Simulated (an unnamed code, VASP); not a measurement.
# In2Sb: VASP beside the unnamed code

```xyz
6
Lattice="5.5779 0.0000 0.0000 -2.7890 4.8306 0.0000 0.0000 0.0000 6.6407" Properties=species:S:1:pos:R:3 pbc="T T T"
In    2.7890    1.6102    1.6602
In    0.0000    3.2204    4.9806
In    0.0000    0.0000    3.3204
In    0.0000    0.0000    0.0000
Sb    2.7890    1.6102    4.9806
Sb    0.0000    3.2204    1.6602
```

Change from the starting cell: strain +0.030 along x and y, +0.030 along z, atoms carried along.

Alike in both runs: task single point; functional r2SCAN; k mesh 12 × 12 × 8; occupations gaussian, width 0.15 eV; no spin polarisation.

|  | VASP | unnamed code |
| --- | --- | --- |
| version | VASP 6.6.1 | unnamed code |
| potentials or method | VASP PAW PBE potentials, release 64 (In_d, Sb) | scalar-relativistic, plane waves, PAW |
| plane-wave cutoff (eV) | 550 | 500 |
| valence electrons in the cell | 62 | 82 |

The unnamed code gave:

| Quantity | Value |
| --- | --- |
| gap on the k mesh at the Fermi level (eV) | none |
| pressure (GPa) | -3.1 |
| traceless stress, the component that is largest in VASP (GPa) | -0.10 |

Task: What did VASP give for the same quantities?

Result: gap on the k mesh at the Fermi level (eV): none; pressure (GPa): -3.1; traceless stress, the component that is largest in VASP (GPa): -0.09.

VASP's potentials were made for PBE, not for r2SCAN. A gap of «none» marks a metal or a gap that the smearing closes. VASP's potentials hold 62 valence electrons a cell and the unnamed code's 82, so a difference there can come from the potentials and not from the codes.

Neither program's run includes spin-orbit coupling.

Cost of the runs:

- unnamed code: 33 s of wall time on 2 threads of an AMD EPYC 7R43 (Zen 3), started by `dft run input.yaml --threads 2 --pin off --max-ram 5120MiB --backend cpu --events-out ev --progress --plain --runs-dir out`.

Each time is that of a single run on a host shared with other jobs, which can slow it. A run may also have computed things that aren't shown. The unnamed code was a development build.
